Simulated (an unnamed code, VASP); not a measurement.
One calculation of SrAl2O2, two programs

INCAR

```
ALGO = Normal
EDIFF = 1E-7
ENCUT = 520
GGA = PE
ISIF = 2
ISMEAR = 0
LASPH = T
LCHARG = F
LREAL = F
LWAVE = F
NBANDS = 22
NELM = 100
PREC = Accurate
SIGMA = 0.1
```

KPOINTS

```
k-points
0
Gamma
  6 6 4
```

POSCAR

```
SrAl2O2
1.0
    3.9379397600      0.0000000000      0.0000000000
   -1.9689698800      3.4103558700      0.0000000000
    0.0000000000      0.0000000000      6.5568688900
Sr Al O
1 2 2
Direct
    0.0000000000      0.0000000000      0.0000000000
    0.3333333300      0.6666666700      0.6194559900
    0.6666666700      0.3333333300      0.3805440100
    0.3333333300      0.6666666700      0.2381086100
    0.6666666700      0.3333333300      0.7618913900
```

Input for the unnamed code:

```yaml
crystal:
  lattice:
    - [3.93793976, 0.0, 0.0]
    - [-1.96896988, 3.41035587, 0.0]
    - [0.0, 0.0, 6.55686889]
  atoms:
    - { symbol: Sr, position: [0.0, 0.0, 0.0] }
    - { symbol: Al, position: [0.33333333, 0.66666667, 0.61945599] }
    - { symbol: Al, position: [0.66666667, 0.33333333, 0.38054401] }
    - { symbol: O, position: [0.33333333, 0.66666667, 0.23810861] }
    - { symbol: O, position: [0.66666667, 0.33333333, 0.76189139] }
basis:
  ecutwfc: 420
kpoints:
  mp_grid: { grid: [6, 6, 4] }
hamiltonian:
  xc: pbe
scf:
  occupations: { method: gaussian, width: 0.1 }
  lower_state_search: "off"
output:
  forces: true
  stress: true
  eigenvalues: true
```

Change from the starting cell: species swapped into the MgZn2Sb2 type (P-3m1, No. 164).

Alike in both runs: task single point; functional PBE; k mesh 6 × 6 × 4; occupations gaussian, width 0.1 eV; no spin polarisation.

|  | VASP | unnamed code |
| --- | --- | --- |
| version | VASP 6.6.1 | unnamed code |
| potentials or method | VASP PAW PBE potentials, release 64 (Sr_sv, Al, O) | scalar-relativistic, plane waves, PAW |
| plane-wave cutoff (eV) | 520 | 420 |
| valence electrons in the cell | 28 | 28 |

The unnamed code gave:

```
gap on the k mesh at the Fermi level (eV)                     : none
pressure (GPa)                                                : -3.9
traceless stress, the component that is largest in VASP (GPa) : 6.47
rms of the force components (eV/Å)                            : 0.310
```

Question: What did VASP give for the same quantities?

Answer: gap on the k mesh at the Fermi level (eV): none; pressure (GPa): -3.8; traceless stress, the component that is largest in VASP (GPa): 6.43; rms of the force components (eV/Å): 0.301.

Atom by atom the forces differ by 0.010 eV/Å (rms over components). A gap of «none» marks a metal or a gap that the smearing closes.

Cost of the runs:

|  | unnamed code | VASP |
| --- | --- | --- |
| wall time | 2.4 s | not given |
| run on | 1 thread | 1 core |
| processor | Intel Xeon at 2.7 GHz | Intel Xeon 8259CL |
| launch command | `dft run input.yaml --threads 1 --pin off --max-ram 2560MiB --backend cpu --events-out ev --progress --plain --runs-dir out` | `mpirun -np 1 vasp_std > vasp.out` |

Each run was timed once on a shared host, so it is rough. A time includes anything else that the run computed. The unnamed code was a development build. These times show the scale of the cost.
